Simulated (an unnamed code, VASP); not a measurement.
**Two plane-wave programs on SiGe**

INCAR

```
ALGO     = Normal         # electronic algorithm
EDIFF    = 1E-6           # SCF threshold, eV
ENCUT    = 500            # plane-wave cutoff, eV
GGA      = PE             # functional
GGA_COMPAT= False        
ISIF     = 2              # what is computed and relaxed
ISMEAR   = -1             # smearing method
ISPIN    = 2              # spin polarisation
LASPH    = True           # aspherical terms in the spheres
LCHARG   = False          # write CHGCAR
LORBIT   = 11             # projections on sites
LREAL    = False          # projectors in reciprocal space
LWAVE    = False          # write WAVECAR
MAGMOM   = 0 0            # initial moments
NBANDS   = 20             # bands
NELM     = 200            # most SCF steps
PREC     = Accurate       # precision mode
SIGMA    = 0.02           # smearing width, eV
```

KPOINTS

```
k-points
0
Gamma
  6 6 6
```

The input POSCAR:

```
SiGe
1.0
    3.2101506375      0.0000000000      0.0000000000
    0.0000000000      3.2101506375      0.0000000000
    0.0000000000      0.0000000000      3.2101506375
Ge Si
1 1
Direct
    0.0000000000      0.0000000000      0.0000000000
    0.5000000000      0.5000000000      0.5000000000
```

Input for the unnamed code:

```yaml
crystal:
  lattice:
    - [3.2101506375, 0.0, 0.0]
    - [0.0, 3.2101506375, 0.0]
    - [0.0, 0.0, 3.2101506375]
  atoms:
    - { symbol: Ge, position: [0.0, 0.0, 0.0] }
    - { symbol: Si, position: [0.5, 0.5, 0.5] }
kpoints:
  mp_grid: { grid: [6, 6, 6] }
hamiltonian:
  xc: pbe
scf:
  occupations: { method: fermi_dirac, width: 0.02 }
  n_extra_bands: 4
  max_iter: 81
output:
  forces: true
  stress: true
  eigenvalues: true
magnetization:
  spin_polarized: true
  initial_magnetization: 0.5
```

Alike in both runs: task single point; functional PBE; k mesh 6 × 6 × 6; occupations fermi-dirac, width 0.02 eV; collinear spin.

|  | VASP | unnamed code |
| --- | --- | --- |
| version | VASP 6.6.1 | unnamed code |
| potentials or method | VASP PAW PBE potentials, release 64 (Ge_d, Si) | plane waves |
| plane-wave cutoff (eV) | 500 | 420 |
| valence electrons in the cell | 18 | 18 |

VASP gave:

```
gap on the k mesh at the Fermi level (eV) : none
pressure (GPa)                            : 4.3
net moment per atom (μB)                  : 0.00
```

Which values does the unnamed code return?

gap on the k mesh at the Fermi level (eV): none; pressure (GPa): 4.4; net moment per atom (μB): 0.00.

A gap of «none» marks a metal or a gap that the smearing closes. With one functional, cell and mesh, what is left measures potentials, basis and numerics. The unnamed code's warnings: moment headroom below auto, seeded moment not kept.

Time and hardware:

|  | unnamed code | VASP |
| --- | --- | --- |
| wall time | 7.7 s | not given |
| run on | 4 threads | 1 core |
| processor | not recorded | Intel Xeon Platinum 8488C (Sapphire Rapids) |
| launch command | `dft run input.yaml --threads 4 --pin off --max-ram 3686MiB --backend cpu --events-out ev --progress --plain --runs-dir out` | `mpirun -np 1 vasp_std > vasp.out` |

Each time is that of a single run on a shared host, so it is rough. A run may also have computed things that aren't shown. The unnamed code was a development build.
